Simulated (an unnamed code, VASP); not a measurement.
AlSi16 in VASP and in the unnamed code

```
CELL_PARAMETERS angstrom
0.00000 5.43000 5.43000
5.43000 0.00000 5.43000
5.43000 5.43000 0.00000
ATOMIC_POSITIONS crystal
Si 0.00132 0.99861 0.00147
Si 0.12364 0.12877 0.12389
Si 0.00119 0.99876 0.49878
Si 0.13654 0.12112 0.62105
Si 0.00024 0.49988 0.99981
Si 0.12353 0.62371 0.12377
Si 0.00128 0.50142 0.49866
Si 0.12368 0.62387 0.62869
Si 0.49854 0.99853 0.00150
Si 0.62041 0.12001 0.13931
Si 0.49865 0.00070 0.50113
Si 0.62107 0.12076 0.62067
Si 0.49845 0.50156 0.00157
Si 0.62916 0.62363 0.12369
Si 0.49858 0.50145 0.49858
Si 0.62060 0.63882 0.62012
Al 0.74763 0.25122 0.75205
```

Alike in both runs: functional LDA; k mesh 2 × 2 × 2; occupations fermi-dirac, width 0.05 eV; collinear spin.

The unnamed code relaxed the structure, and its values are those at the end. VASP's run is a single point on that final structure, the one shown.

```csv
,VASP,unnamed code
version,VASP 6.6.1,unnamed code
potentials or method,"VASP PAW LDA potentials, release 64 (Si, Al), cutoff 520 eV","scalar-relativistic, plane waves, PAW"
valence electrons in the cell,67,67
```

```csv
,VASP,unnamed code,unnamed code less VASP
rms of the force components (eV/Å),0.016,0.016,+0.0003
net moment per atom (μB),0.00,0.00,0.000
```

LDA's correlation is that of Perdew and Zunger in VASP and of Perdew and Wang (1992) in the unnamed code. The unnamed code's warnings: seeded moment not kept.

The k mesh is coarse, so the values compare programs but aren't converged.

Cost of the runs:

|  | VASP | unnamed code |
| --- | --- | --- |
| wall time | not given | 13 s |
| run on | 1 core | 1 thread |
| processor | AMD EPYC 9R45 (Zen 5) | AMD EPYC 9R45 (Zen 5) |
| launch command | `mpirun -np 1 vasp_std > vasp.out` | `dft run input.yaml --threads 1 --pin off --max-ram 3072MiB --backend cpu --events-out ev --progress --plain --runs-dir out` |

Each run was timed once on a shared host, so it is rough. The unnamed code's time covers its whole relaxation, of 4 steps. The unnamed code was a development build. These times show the scale of the cost.
